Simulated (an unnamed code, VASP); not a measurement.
## Two plane-wave programs on H27C12N

```xyz
40
Lattice="8.8378 0.0000 0.0000 0.0000 8.8378 0.0000 0.0000 0.0000 8.8378" Properties=species:S:1:pos:R:3 pbc="T T T"
N     2.7698    0.4710    2.5107
H     3.4302   -0.0440    1.9388
H     2.0639    0.8403    1.8826
H     3.2714    1.2724    2.8764
H    -0.1852    1.5448    6.9138
H     1.2833    0.8638    7.7942
H     0.8980    1.0612    4.7446
H     2.3592    0.3791    5.6179
H     6.6604    6.8104    1.8021
H     5.7637    7.8582    3.0279
H     4.7348    5.2809    1.7018
H     3.8393    6.3296    2.9326
H     0.7570    5.8412    6.3522
H     0.7855    4.1939    5.5195
H     1.1758    6.9496    4.1947
H     1.1856    5.3051    3.3567
H     4.4405    5.1245    6.2630
H     4.1581    3.3619    6.7302
H     6.3619    4.4570    4.8799
H     6.0862    2.6922    5.3460
H     7.8403    2.7461    0.7989
H     8.4359    2.6562    2.5422
H     7.8286    0.2877    0.6700
H     8.4291    0.1940    2.4142
H     5.2776    7.8059    8.0809
H     5.7104    9.3423    7.1547
H     6.7469    6.4968    6.5991
H     7.1926    8.0290    5.6799
C     0.7997    1.0963    6.8527
C     1.3796    0.8360    5.6891
C     5.7663    6.9825    2.3894
C     4.7281    6.1591    2.3369
C     0.8609    5.2721    5.4359
C     1.0801    5.8724    4.2744
C     4.7469    4.0883    6.1821
C     5.7831    3.7294    5.4368
C     8.1378    2.1325    1.6411
C     8.1304    0.8081    1.5721
C     5.8327    8.2715    7.2745
C     6.6265    7.5669    6.4799
```

Alike in both runs: functional r2SCAN; dispersion D3(BJ); k mesh 1 × 1 × 1; occupations fermi-dirac, width 0.02 eV; no spin polarisation.

The unnamed code relaxed the structure, and its values are those at the end. VASP's run is a single point on that final structure, the one shown.

|  | VASP | unnamed code |
| --- | --- | --- |
| version | VASP 6.6.1 | unnamed code |
| potentials or method | VASP PAW PBE potentials, release 64 (N, H, C) | scalar-relativistic, plane waves, PAW |
| plane-wave cutoff (eV) | 520 | 500 |
| valence electrons in the cell | 80 | 80 |

The unnamed code gave:

- rms of the force components (eV/Å): 0.007

Problem. What did VASP give for the same quantities?

Solution. rms of the force components (eV/Å): 0.030.

VASP's potentials were made for PBE, not for r2SCAN. The unnamed code's warnings: dispersion damping borrowed.

Cost of the runs:

- unnamed code: 5.0 min of wall time on 1 thread of an Intel Xeon Platinum 8488C (Sapphire Rapids), started by `dft run input.yaml --threads 1 --pin off --max-ram 3072MiB --backend cpu --events-out ev --progress --plain --runs-dir out`.

Each run was timed once on a shared host, so it is rough. The unnamed code's time covers its whole relaxation, of 14 steps. The unnamed code was a development build.
